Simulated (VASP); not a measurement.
# CdTe (F-43m) in VASP: notebook

CdTe is run at these levels: RPBE; tasks: single point, relaxation of cell and atoms.

Program: VASP 6.6.1. These are calculated values, not measurements. Logs are shortened: lines on timing, memory, paths and dates and some standing lists are left out, and cuts for length are marked.

### 1 The cell of the first run

The structure is cubic, space group F-43m (No. 216). Conventional cell: a = 6.721 Å, b = 6.721 Å, c = 6.721 Å, α = 90.00°, β = 90.00°, γ = 90.00°. Cd (site symmetry -43m) has 4 Te at 2.91 Å within 3.8 Å. Within 3.8 Å of Te (site symmetry -43m) lie 4 Cd at 2.91 Å.

### 2 Single point, RPBE

Contents of INCAR:

```
PREC     = Accurate       # precision mode
ENCUT    = 500            # plane-wave cutoff, eV
EDIFF    = 1E-6           # SCF threshold, eV
ISMEAR   = 0              # smearing method
SIGMA    = 0.02           # smearing width, eV
LREAL    = False          # projectors in reciprocal space
LASPH    = True           # aspherical terms in the spheres
NELM     = 120            # most SCF steps
ALGO     = Normal         # electronic algorithm
ISIF     = 2              # what is computed and relaxed
LWAVE    = False          # write WAVECAR
LCHARG   = False          # write CHGCAR
GGA      = RP             # functional
NBANDS   = 16             # bands
GGA_COMPAT= False
```

Contents of KPOINTS:

```
regular mesh
0
Gamma
  6 6 6
```

Contents of POSCAR:

```
CdTe
1.0
    0.0000000000      3.3603363923      3.3603363923
    3.3603363923      0.0000000000      3.3603363923
    3.3603363923      3.3603363923      0.0000000000
Cd Te
1 1
Direct
    0.0000000000      0.0000000000      0.0000000000
    0.7500000000      0.7500000000      0.7500000000
```

Potentials or basis: VASP PAW PBE potentials, release 64 (Cd, Te).

Command:

```
cat potpaw_PBE.64/Cd/POTCAR potpaw_PBE.64/Te/POTCAR > POTCAR
mpirun -np 1 vasp_std > vasp.out
```

OUTCAR:

```text
PREC = Accurate
   ENCUT = 500
   EDIFF = 1E-6
   ISMEAR = 0
   LREAL = False
   LASPH = True
   NELM = 120
   ISIF = 2
   GGA = RP

 ion  position               nearest neighbor table
   1  0.000  0.000  0.000-   2 2.91   2 2.91   2 2.91   2 2.91
   2  0.750  0.750  0.750-   1 2.91   1 2.91   1 2.91   1 2.91

  LATTYP: Found a face centered cubic cell.
 ALAT       =     6.7206727846

  Lattice vectors:

 A1 = (   0.0000000000,   3.3603363923,   3.3603363923)
 A2 = (   3.3603363923,   0.0000000000,   3.3603363923)
 A3 = (   3.3603363923,   3.3603363923,   0.0000000000)

Analysis of symmetry for initial positions (statically):
=====================================================================
 Subroutine PRICEL returns:
 Original cell was already a primitive cell.

 Routine SETGRP: Setting up the symmetry group for a
 face centered cubic supercell.

 Subroutine GETGRP returns: Found 24 space group operations
 (whereof 24 operations were pure point group operations)
 out of a pool of 48 trial point group operations.

The static configuration has the point symmetry T_d .

Analysis of symmetry for dynamics (positions and initial velocities):
=====================================================================
 Subroutine PRICEL returns:
 Original cell was already a primitive cell.

 Routine SETGRP: Setting up the symmetry group for a
 face centered cubic supercell.

 Subroutine GETGRP returns: Found 24 space group operations
 (whereof 24 operations were pure point group operations)
 out of a pool of 48 trial point group operations.

The dynamic configuration has the point symmetry T_d .

 Subroutine INISYM returns: Found 24 space group operations
 (whereof 24 operations are pure point group operations),
 and found     1 'primitive' translations

----------------------------------------------------------------------------------------

                                     Primitive cell

  volume of cell :      75.8889

  direct lattice vectors                    reciprocal lattice vectors
     0.000000000  3.360336392  3.360336392    -0.148794627  0.148794627  0.148794627
     3.360336392  0.000000000  3.360336392     0.148794627 -0.148794627  0.148794627
     3.360336392  3.360336392  0.000000000     0.148794627  0.148794627 -0.148794627

  length of vectors
     4.752233300  4.752233300  4.752233300     0.257719854  0.257719854  0.257719854
[... 70 lines left out ...]
   ENCUT  =  500.0 eV  36.75 Ry    6.06 a.u.   8.66  8.66  8.66*2*pi/ulx,y,z
   NELM   =    120;   NELMIN=  2; NELMDL= -5     # of ELM steps
   EDIFF  = 0.1E-05   stopping-criterion for ELM
   LREAL  =      F    real-space projection
   EDIFFG = 0.1E-04   stopping-criterion for IOM
   NSW    =      0    number of steps for IOM
   IBRION =     -1    ionic relax: 0-MD 1-quasi-New 2-CG
   NFREE  =      0    steps in history (QN), initial steepest desc. (CG)
   ISIF   =      2    stress and relaxation
   ISYM   =      2    0-nonsym 1-usesym 2-fastsym
   POTIM  = 0.5000    time-step for ionic-motion
   TEBEG  =    0.0;   TEEND  =   0.0 temperature during run
   PSTRESS=    0.0 pullay stress
   NELECT =      18.0000    total number of electrons
   NUPDOWN=      -1.0000    fix difference up-down
   EMIN   =  10.00;   EMAX   =-10.00  energy-range for DOS
   EFERMI =   0.00;   METHOD = LEGACY
   ISMEAR =     0;   SIGMA  =   0.02  broadening in eV -4-tet -1-fermi 0-gaus
   EFERMI_NEDOS =   21; number of points for ismear=-14 and -15
   IALGO  =     38    algorithm
   IMIX   =      4    mixing-type and parameters
     AMIX     =   0.40;   BMIX     =  1.00
     AMIX_MAG =   1.60;   BMIX_MAG =  1.00
  volume/ion in A,a.u.               =      37.94       256.06
  Fermi-wavevector in a.u.,A,eV,Ry     =   1.013381  1.915013 13.972391  1.026942
  Thomas-Fermi vector in A             =   2.146547
   LORBIT       =      0    0 simple, 1 ext, 2 COOP (PROOUT), +10 PAW based schemes
   GGA     = RP    functional components
   LHFCALC =     F    Hartree Fock is set to
   AEXX    =    0.0000 exact exchange contribution
   IVDW    =     0    specifies the selected vdW correction
   LEPSILON=     F    determine dielectric tensor
   LRPA    =     F    only Hartree local field effects (RPA)
 non-spin polarized calculation
 Gauss-broadening in eV      SIGMA  =   0.02
  energy-cutoff  :      500.00
  volume of cell :       75.89
 maximum number of plane-waves:      1964
 NGX is ok and might be reduce to    36

 number of electron      17.9999994 magnetization

 Free energy of the ion-electron system (eV)
  ---------------------------------------------------
  ext. energy  EPLUGINS =         0.00000000
  ---------------------------------------------------
  free energy    TOTEN  =        -4.18938444 eV

  energy without entropy =       -4.18938444  energy(sigma->0) =       -4.18938444

 E-fermi :   1.6956     XC(G=0):  -7.8703

 val. band max:        1.5442461290   @ k =   0.0000   0.0000   0.0000
 cond. band min:       2.1385929558   @ k =   0.0000   0.0000   0.0000
 fundamental gap:      0.5943468268
 Fermi energy:         1.6956460038

 k-point     1 :       0.0000    0.0000    0.0000
  band No.  band energies     occupation
      1      -9.0205      2.00000
      2      -6.4427      2.00000
      3      -6.4427      2.00000
      4      -6.4427      2.00000
      5      -6.2570      2.00000
      6      -6.2570      2.00000
[... 281 lines left out ...]
      3      -6.3457      2.00000
      4      -6.2878      2.00000
      5      -6.2465      2.00000
      6      -5.8303      2.00000
[... 8 lines left out ...]
     15      12.1979      0.00000
     16      12.5712      0.00000

------------------------ aborting loop because EDIFF is reached ----------------------------------------

  FORCE on cell =-STRESS in cart. coord.  units (eV):
  Direction    XX          YY          ZZ          XY          YZ          ZX
  --------------------------------------------------------------------------------------
  -------------------------------------------------------------------------------------
  Total        0.0368991      0.0368991      0.0368991      0.0000000      0.0000000      0.0000000
  in kB        0.7790189      0.7790189      0.7790189      0.0000000      0.0000000      0.0000000
  external PRESSURE =       0.7790189 kB  Pullay stress =       0.0000000 kB

 VOLUME and BASIS-vectors are now :
 -----------------------------------------------------------------------------
  energy-cutoff  :      500.00
  volume of cell :       75.89
      direct lattice vectors                 reciprocal lattice vectors
     0.000000000  3.360336392  3.360336392    -0.148794627  0.148794627  0.148794627
     3.360336392  0.000000000  3.360336392     0.148794627 -0.148794627  0.148794627
     3.360336392  3.360336392  0.000000000     0.148794627  0.148794627 -0.148794627

 POSITION                                       TOTAL-FORCE (eV/Angst)
 -----------------------------------------------------------------------------------
      0.00000      0.00000      0.00000         0.000000      0.000000      0.000000
      5.04050      5.04050      5.04050        -0.000000     -0.000000     -0.000000
 -----------------------------------------------------------------------------------
    total drift:                               -0.000000     -0.000000     -0.000000

  FREE ENERGIE OF THE ION-ELECTRON SYSTEM (eV)
  ---------------------------------------------------
  free  energy   TOTEN  =        -4.1893844392 eV

  energy  without entropy=       -4.1893844392  energy(sigma->0) =       -4.18938444
```

stdout:

```text
POSCAR found type information on POSCAR CdTe
 POSCAR found :  2 types and       2 ions
 scaLAPACK will be used
 -----------------------------------------------------------------------------
|                                                                             |
|                                                                             |
|     You enforced a specific xc type in the INCAR file but a different       |
|     I HOPE YOU KNOW WHAT YOU ARE DOING!                                     |
|                                                                             |
 -----------------------------------------------------------------------------

 LDA part: xc-table for (Slater+PW92), standard interpolation
 POSCAR, INCAR and KPOINTS ok, starting setup
 FFT: planning ... GRIDC
 FFT: planning ... GRID_SOFT
 FFT: planning ... GRID
 WAVECAR not read
 entering main loop
```

It took 24 s on 1 thread of Intel Xeon 8481C, shared host; peak memory 0.21 GiB.

Results:

| Quantity | Value |
| --- | --- |
| Free energy | -4.1894 eV |
| Pressure | 0.1 GPa |
| Band gap on the k mesh | 0.59 eV |

Caveat: semilocal functionals underestimate gaps, and a narrow one can read as zero; the PAW data sets were made with another functional, which shifts forces and pressure a little; spin-orbit coupling is left out, which moves the levels of the heavy elements.

### 3 Relaxation of cell and atoms, RPBE

This run uses another cell than the first one, of 35.36 Å³/atom.

Contents of INCAR:

```
PREC = Accurate ; ENCUT = 500
EDIFF = 1E-7 ; ISMEAR = 0
SIGMA = 0.02 ; LREAL = False
LASPH = True ; NELM = 120
ALGO = Normal ; ISIF = 3
LWAVE = False ; LCHARG = False
GGA = RP ; IBRION = 2
NSW = 100 ; EDIFFG = -0.002
GGA_COMPAT = False ; NELMIN = 4
```

KPOINTS is that of step 2.

Contents of POSCAR:

```
CdTe
1.0
    0.0000000000      3.2821135600      3.2821135600
    3.2821135600      0.0000000000      3.2821135600
    3.2821135600      3.2821135600      0.0000000000
Cd Te
1 1
Direct
    0.0000000000      0.0000000000      0.0000000000
    0.7500000000      0.7500000000      0.7500000000
```

Potentials or basis: VASP PAW PBE potentials, release 64 (Cd, Te).

Command:

```
cat potpaw_PBE.64/Cd/POTCAR potpaw_PBE.64/Te/POTCAR > POTCAR
mpirun -np 1 vasp_std > vasp.out
```

OUTCAR:

```text
PREC = Accurate
   ENCUT = 500
   EDIFF = 1E-7
   ISMEAR = 0
   LREAL = False
   LASPH = True
   NELM = 120
   ISIF = 3
   GGA = RP
   IBRION = 2
   NSW = 100
   EDIFFG = -0.002
   NELMIN = 4

 ion  position               nearest neighbor table
   1  0.000  0.000  0.000-   2 2.84   2 2.84   2 2.84   2 2.84
   2  0.750  0.750  0.750-   1 2.84   1 2.84   1 2.84   1 2.84

  LATTYP: Found a face centered cubic cell.
 ALAT       =     6.5642271200

  Lattice vectors:

 A1 = (   0.0000000000,   3.2821135600,   3.2821135600)
 A2 = (   3.2821135600,   0.0000000000,   3.2821135600)
 A3 = (   3.2821135600,   3.2821135600,   0.0000000000)

Analysis of symmetry for initial positions (statically):
=====================================================================
 Subroutine PRICEL returns:
 Original cell was already a primitive cell.

 Routine SETGRP: Setting up the symmetry group for a
 face centered cubic supercell.

 Subroutine GETGRP returns: Found 24 space group operations
 (whereof 24 operations were pure point group operations)
[... 148 lines left out ...]

 number of electron      18.0000006 magnetization

 Free energy of the ion-electron system (eV)
  ---------------------------------------------------
  ext. energy  EPLUGINS =         0.00000000
  ---------------------------------------------------
  free energy    TOTEN  =        -4.14869294 eV

  energy without entropy =       -4.14869294  energy(sigma->0) =       -4.14869294

------------------------ aborting loop because EDIFF is reached ----------------------------------------

  FORCE on cell =-STRESS in cart. coord.  units (eV):
  Direction    XX          YY          ZZ          XY          YZ          ZX
  --------------------------------------------------------------------------------------
  -------------------------------------------------------------------------------------
  Total        1.1552479      1.1552479      1.1552479      0.0000000      0.0000000     -0.0000000
  in kB       26.1754990     26.1754990     26.1754990      0.0000000      0.0000000     -0.0000000
  external PRESSURE =      26.1754990 kB  Pullay stress =       0.0000000 kB
[... 59 lines left out ...]
--------------------------------------- Ionic step        3  -------------------------------------------

 number of electron      17.9999994 magnetization

 Free energy of the ion-electron system (eV)
  ---------------------------------------------------
  ext. energy  EPLUGINS =         0.00000000
  ---------------------------------------------------
  free energy    TOTEN  =        -4.18887551 eV

  energy without entropy =       -4.18887551  energy(sigma->0) =       -4.18887551

 E-fermi :   1.6541     XC(G=0):  -7.8644

 val. band max:        1.5373639671   @ k =   0.0000   0.0000   0.0000
 cond. band min:       2.1289218852   @ k =   0.0000   0.0000   0.0000
 fundamental gap:      0.5915579181
 Fermi energy:         1.6541225362

 k-point     1 :       0.0000    0.0000    0.0000
  band No.  band energies     occupation
      1      -9.0227      2.00000
      2      -6.4482      2.00000
      3      -6.4482      2.00000
      4      -6.4482      2.00000
      5      -6.2630      2.00000
      6      -6.2630      2.00000
      7       1.5374      2.00000
      8       1.5374      2.00000
      9       1.5374      2.00000
     10       2.1289      0.00000
     11       6.2593      0.00000
     12       6.2593      0.00000
     13       6.2593      0.00000
[... 267 lines left out ...]
  FREE ENERGIE OF THE ION-ELECTRON SYSTEM (eV)
  ---------------------------------------------------
  free  energy   TOTEN  =        -4.1888755111 eV

  energy  without entropy=       -4.1888755111  energy(sigma->0) =       -4.18887551

 reached required accuracy - stopping structural energy minimisation
```

CONTCAR:

```text
CdTe
   1.00000000000000
     0.0000000000000000    3.3614247655237568    3.3614247655237568
     3.3614247655237568   -0.0000000000000000    3.3614247655237568
     3.3614247655237568    3.3614247655237568   -0.0000000000000000
  Cd              Te
     1     1
Direct
     0.0000000000000000    0.0000000000000000    0.0000000000000000
     0.7500000000000000    0.7500000000000000    0.7500000000000000

  0.00000000E+00  0.00000000E+00  0.00000000E+00
  0.00000000E+00  0.00000000E+00  0.00000000E+00
```

Wall time 68 s (1 thread of Intel Xeon 8481C, shared host); peak memory 0.22 GiB.

What came out:

```
Free energy                           : -4.1889 eV
Relaxed volume                        : 37.98 Å³/atom
Relaxed cell                          : a = 4.754 Å, b = 4.754 Å, c = 4.754 Å, α = 60.00°, β = 60.00°, γ = 60.00°
Space group after relaxing (to 0.1 Å) : F-43m (No. 216)
Energy gained by relaxing             : 20.1 meV/atom
Ionic steps                           : 3
Pressure after relaxing               : 0.0 GPa
Band gap on the k mesh                : 0.59 eV
```

Step by step:
```csv
step,energy change (eV),largest force (eV/Å),pressure (GPa),volume (Å³)
1,0.0000,0.0000,2.62,70.71
2,-0.0394,0.0000,-0.32,76.79
3,-0.0402,0.0000,0.01,75.96
```

Final structure:
```cif
data_structure
_symmetry_space_group_name_H-M 'P 1'
_symmetry_Int_Tables_number 1
_cell_length_a 4.7538
_cell_length_b 4.7538
_cell_length_c 4.7538
_cell_angle_alpha 60.000
_cell_angle_beta 60.000
_cell_angle_gamma 60.000
_cell_volume 75.96
loop_
_atom_site_label
_atom_site_type_symbol
_atom_site_fract_x
_atom_site_fract_y
_atom_site_fract_z
_atom_site_occupancy
Cd1 Cd 0.00000 0.00000 0.00000 1
Te1 Te 0.75000 0.75000 0.75000 1
```

Caveat: semilocal functionals underestimate gaps, and a narrow one can read as zero; the PAW data sets were made with another functional, which shifts forces and pressure a little; spin-orbit coupling is left out, which moves the levels of the heavy elements.
